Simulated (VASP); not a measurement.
Wanted: the native input for a VASP 6.6.1 run.

- Task: single point
- Functional: PBE0
- Potentials or basis: VASP PAW PBE potentials, release 64 (Hf_pv, C)
- Cutoff: 520 eV
- k mesh: 8 × 8 × 8
- Occupations: fermi-dirac, width 0.05 eV
- Spin: no spin polarisation
- Dipole correction: no
- Grid for exact exchange (PRECFOCK): Normal
- Further INCAR settings: ALGO = Normal; EDIFF = 1e-06; NBANDS = 14
- Share of exact exchange: 0.25

The system is HfC.

```
Hf C
1.0
     0.00000    2.32500    2.32500
     2.32500    0.00000    2.32500
     2.32500    2.32500    0.00000
Hf C
1 1
Direct
  0.50000 0.50000 0.50000
  0.00000 0.00000 0.00000
```

One way to write it, as run:

POSCAR

```
HfC
1.0
    0.0000000000      2.3250000000      2.3250000000
    2.3250000000      0.0000000000      2.3250000000
    2.3250000000      2.3250000000      0.0000000000
Hf C
1 1
Direct
    0.5000000000      0.5000000000      0.5000000000
    0.0000000000      0.0000000000      0.0000000000
```

INCAR.step1

```
SYSTEM = HfC
PREC     = Accurate       ! precision mode
ENCUT    = 520            ! plane-wave cutoff, eV
EDIFF    = 1E-5           ! SCF threshold, eV
ISMEAR   = -1             ! smearing method
SIGMA    = 0.05           ! smearing width, eV
LREAL    = .FALSE.        ! projectors in reciprocal space
LASPH    = .TRUE.         ! aspherical terms in the spheres
NELM     = 80             ! most SCF steps
ALGO     = Normal         ! electronic algorithm
ISIF     = 2              ! what is computed and relaxed
LWAVE    = .TRUE.         ! write WAVECAR
LCHARG   = .FALSE.        ! write CHGCAR
NBANDS   = 14             ! bands
GGA      = PE             ! functional
KPAR     = 2
```

INCAR.step2

```
SYSTEM = HfC
PREC     = Accurate       ! precision mode
ENCUT    = 520            ! plane-wave cutoff, eV
EDIFF    = 1E-6           ! SCF threshold, eV
ISMEAR   = -1             ! smearing method
SIGMA    = 0.05           ! smearing width, eV
LREAL    = .FALSE.        ! projectors in reciprocal space
LASPH    = .TRUE.         ! aspherical terms in the spheres
NELM     = 80             ! most SCF steps
ALGO     = Normal         ! electronic algorithm
ISIF     = 2              ! what is computed and relaxed
LWAVE    = .FALSE.        ! write WAVECAR
LCHARG   = .FALSE.        ! write CHGCAR
GGA      = PE             ! functional
LHFCALC  = .TRUE.         ! exact exchange
AEXX     = 0.25           ! exact-exchange fraction
PRECFOCK = Normal       
NBANDS   = 14             ! bands
ISTART   = 1            
KPAR     = 2
```

KPOINTS

```
regular mesh
0
G
  8 8 8
  0 0 0
```

Potentials or basis: VASP PAW PBE potentials, release 64 (Hf_pv, C).

Launch:

```bash
$ cat potpaw_PBE.64/Hf_pv/POTCAR potpaw_PBE.64/C/POTCAR > POTCAR
$ cp INCAR.step1 INCAR
$ mpirun -np 2 vasp_std > vasp.out
$ cp INCAR.step2 INCAR
$ mpirun -np 2 vasp_std > vasp.out
```

Results of the run:

| Property | Result |
| --- | --- |
| Pressure | -4.3 GPa |
| Band gap on the k mesh | zero (bands 7 and 8 overlap by 2.01 eV) |

Caveat: the cell stands under tension; the PAW data sets were made with another functional, which shifts forces and pressure a little; spin-orbit coupling is left out, which moves the levels of the heavy elements.

Wall time 30 min on 2 MPI ranks on Intel(R) Xeon(R) Platinum 8488C (Sapphire Rapids), on a shared host, peak memory 0.17 GiB a rank.
